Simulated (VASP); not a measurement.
ZnSe:

```
Zn Se
1.0
     0.00000    2.83244    2.83244
     2.83244    0.00000    2.83244
     2.83244    2.83244    0.00000
Zn Se
1 1
Direct
  0.00000 0.00000 0.00000
  0.75000 0.75000 0.75000
```

Base run:

```yaml
Program: VASP 6.6.1
Functional: PBE
Potentials_or_basis: VASP PAW PBE potentials, release 64 (Zn, Se)
Cutoff: 500 eV
k_mesh: 7 × 7 × 7
Occupations: gaussian, width 0.01 eV
Spin: no spin polarisation
```

Its results: band gap on the k mesh 1.30 eV; pressure 2.4 GPa.

**Question.** The run is repeated on the same cell with these changes: functional from PBE to LDA; potentials or basis from VASP PAW PBE potentials, release 64 (Zn, Se) to VASP PAW LDA potentials, release 64 (Zn, Se). What comes out?

**Answer.** Band gap on the k mesh 1.07 eV; pressure -3.0 GPa.

Caveats: the cell stands under tension (at least some runs).

Wall time of the runs with 2 atoms in the input: LDA single point, 7.5 s; PBE single point, 37 s. They ran on one MPI rank of Intel Xeon 8481C. Launch command: `mpirun -np 1 vasp_std > vasp.out`. Each time covers all that its run computed. The hosts were shared with other jobs.
